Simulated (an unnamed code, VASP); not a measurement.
## One calculation of Zr3NbTe2, two programs

```xyz
6
Lattice="4.3443 0.0000 0.0000 0.0000 4.3443 0.0000 0.0000 0.0000 7.0345" Properties=species:S:1:pos:R:3 pbc="T T T"
Zr    0.0000    0.0000    4.8625
Zr    0.0000    0.0000    2.1720
Zr    2.1722    2.1722    3.5172
Nb    0.0000    0.0000    0.0000
Te    0.0000    2.1722    0.0000
Te    2.1722    0.0000    0.0000
```

Alike in both runs: task relaxation of cell and atoms; functional PBE; k mesh 4 × 4 × 4; occupations gaussian, width 0.1 eV; no spin polarisation.

|  | VASP | unnamed code |
| --- | --- | --- |
| version | VASP 6.6.1 | unnamed code |
| potentials or method | VASP PAW PBE potentials, release 64 (Zr_sv, Nb_sv, Te) | scalar-relativistic, plane waves, PAW |
| plane-wave cutoff (eV) | 600 | 420 |
| valence electrons in the cell | 61 | 81 |

The unnamed code gave:

* gap on the k mesh at the Fermi level, each at its own relaxed structure (eV): none
* relaxed volume (Å³/atom): 34.35
* relaxed length of the cell vector where the two differ most in proportion (Å): 7.772

Problem. Estimate VASP's values.

Solution. gap on the k mesh at the Fermi level, each at its own relaxed structure (eV): none; relaxed volume (Å³/atom): 34.39; relaxed length of the cell vector where the two differ most in proportion (Å): 7.777.

A gap of «none» marks a metal or a gap that the smearing closes. VASP's potentials hold 61 valence electrons a cell and the unnamed code's 81, so a difference there can come from the potentials and not from the codes.

The k mesh is coarse, so the values compare programs but aren't converged. Spin-orbit coupling is off throughout. Noted on VASP's run: the volume moved by over 15 %.

How long it took:

- unnamed code: 64 s of wall time on 1 thread of an Intel Xeon 6975P-C (Granite Rapids), started by `dft run input.yaml --threads 1 --pin off --max-ram 2560MiB --backend cpu --events-out ev --progress --plain --runs-dir out`.

Each time is that of a single run on a host shared with other jobs, which can slow it. The unnamed code's time covers its whole relaxation, of 9 steps. The unnamed code was a development build. These times show the scale of the cost.
